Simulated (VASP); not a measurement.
Here is a VASP 6.6.1 calculation.

Contents of INCAR:

```
PREC = Accurate
ENCUT = 520
EDIFF = 1E-6
ISMEAR = 0
SIGMA = 0.15
LREAL = F
LASPH = T
NELM = 150
ALGO = Normal
ISIF = 2
LWAVE = F
LCHARG = F
ISPIN = 2
MAGMOM = 0 0.49
LORBIT = 11
LMAXMIX = 4
GGA = PS
NBANDS = 16
```

KPOINTS

```
regular mesh
0
Gamma
  18 18 18
```

POSCAR

```
BeCo
1.0
    2.6060000000      0.0000000000      0.0000000000
    0.0000000000      2.6060000000      0.0000000000
    0.0000000000      0.0000000000      2.6060000000
Be Co
1 1
Direct
    0.0000000000      0.1199155794      0.0000000000
    0.5000000000      0.5000000000      0.5000000000
```

Potentials or basis: VASP PAW PBE potentials, release 64 (Be, Co).

The run is started by

```sh
$ cat potpaw_PBE.64/Be/POTCAR potpaw_PBE.64/Co/POTCAR > POTCAR
$ mpirun -np 1 vasp_std > vasp.out
```

**Question.** Estimate the largest force.

**Answer.** 2.206 eV/Å.

**Question.** Estimate the net moment.

**Answer.** 0.35 μB per cell.

Forces in eV/Å, atoms in the order of the input:
```
Be   0.000 -2.206  0.000
Co   0.000  2.206  0.000
```

Caveat: the cell differs from its parent crystal (all Be atoms moved +0.312 Å, as atom 1 along Cartesian [0 1 0]); the PAW data sets were made with another functional, which shifts forces and pressure a little.

Run time: the PBEsol single point behind this (2 atoms in its input) took 1.8 min (wall time) on one MPI rank of AMD EPYC 9R45 (Zen 5). The host was shared with other jobs, which can slow a run.
